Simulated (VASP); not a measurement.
Runs of VASP 6.6.1 on TiB2. Symmetry: P6/mmm, No. 191, hexagonal system. Conventional cell: a = 3.029 Å, b = 3.029 Å, c = 3.228 Å, α = 90.00°, β = 90.00°, γ = 120.00°. Ti (site symmetry 6/mmm) has 12 B at 2.38 Å and 6 Ti at 3.03 Å within 3.1 Å. Within 2.4 Å of B (site symmetry -6m2) lie 3 B at 1.75 Å and 6 Ti at 2.38 Å. 

```csv
k mesh,gap on the mesh (eV),pressure (GPa)
15 × 15 × 14,none,0.4
21 × 21 × 18,none,0.4
12 × 12 × 10,none,0.5
6 × 6 × 4,none,(a)
27 × 27 × 22,none,0.4
```

Alike in all rows: task single point; level PBE; potentials or basis VASP PAW PBE potentials, release 64 (Ti_sv, B); no spin polarisation; cell as given; cutoff (eV) 500; smearing gaussian 0.1 eV.

Q: Estimate the missing entries.

A: (a) 0.6.

Caveats: some runs use coarse meshes.

A gap of «none» marks levels without a gap at the run's occupations.

Timing: 5 timed runs behind this (PBE single point; inputs of 3 atoms) needed 10 s to 4.2 min of wall time each (median 28 s), on one MPI rank of Intel Xeon (Emerald Rapids) or Intel Xeon 8481C. The hosts were shared with other jobs.
